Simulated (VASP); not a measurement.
A run of VASP 6.6.1 is set up as follows.

The input INCAR:

```
PREC = Accurate
ENCUT = 520
EDIFF = 1E-7
ISMEAR = 0
SIGMA = 0.1
LREAL = False
LASPH = True
NELM = 60
ALGO = Normal
ISIF = 2
LWAVE = False
LCHARG = True
GGA = PS
LELF = True
LVHAR = True
NBANDS = 9
```

KPOINTS

```
regular mesh
0
Gamma
  18 18 10
```

The input POSCAR:

```
Mg
1.0
    2.8006975987      0.0000000000      0.0000000000
   -1.4003487994      2.4254752688      0.0000000000
    0.0000000000      0.0000000000      4.5225960692
Mg
2
Direct
    0.3333333333      0.6666666667      0.2500000000
    0.6666666667      0.3333333333      0.7500000000
```

Potentials or basis: VASP PAW PBE potentials, release 64 (Mg).

Launch:

```console
$ cat potpaw_PBE.64/Mg/POTCAR > POTCAR
$ mpirun -np 1 vasp_std > vasp.out
```

Predict the pressure.

30.5 GPa.

What does it give for the band gap on the k mesh?

Zero (bands 2 and 3 overlap by 2.15 eV).

Caveat: the cell stands under pressure; the PAW data sets were made with another functional, which shifts forces and pressure a little.

Run time: the PBEsol single point behind this (2 atoms in its input) took 27 s of wall time on one MPI rank of Intel Xeon 8481C. The host was shared, so the time is rough.
